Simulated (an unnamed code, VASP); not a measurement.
## Two plane-wave programs on SnO

```xyz
8
Lattice="3.8202 0.0000 0.0000 0.0000 3.8202 0.0000 0.0000 0.0000 22.2261" Properties=species:S:1:pos:R:3 pbc="T T T"
Sn    1.9101    0.0000    4.5000
Sn    0.0000    1.9101    6.8630
Sn    0.9550    2.8651   11.5630
Sn   -0.9550    4.7752   13.9261
O     0.0000    0.0000    5.6815
O     1.9101    1.9101    5.6815
O    -0.9550    2.8651   12.7446
O     0.9550    4.7752   12.7446
```

Alike in both runs: task single point; functional PBE; dispersion D3(BJ); k mesh 7 × 7 × 1; occupations gaussian, width 0.05 eV; no spin polarisation.

```csv
,VASP,unnamed code
version,VASP 6.6.1,unnamed code
potentials or method,"VASP PAW PBE potentials, release 64 (Sn_d, O)","scalar-relativistic, plane waves, PAW"
plane-wave cutoff (eV),520,420
valence electrons in the cell,80,80
```

|  | VASP | unnamed code | unnamed code less VASP |
| --- | --- | --- | --- |
| gap on the k mesh at the Fermi level (eV) | 2.65 | 2.69 | +0.043 |
| least direct gap on the mesh (eV) | 2.67 | 2.71 | +0.042 |
| rms of the force components (eV/Å) | 0.049 | 0.015 | -0.0343 |

Cost of the runs:

|  | VASP | unnamed code |
| --- | --- | --- |
| wall time | not given | 5.2 s |
| run on | 1 core | 2 threads |
| processor | virtual AMD Turin | AMD EPYC 9R45 (Zen 5) |
| launch command | `mpirun -np 1 vasp_std > vasp.out` | `dft run input.yaml --threads 2 --pin off --max-ram 6144MiB --backend cpu --events-out ev --progress --plain --runs-dir out` |

Each time is that of a single run on a shared host, so it is rough. A run may also have computed things that aren't shown. The unnamed code was a development build.
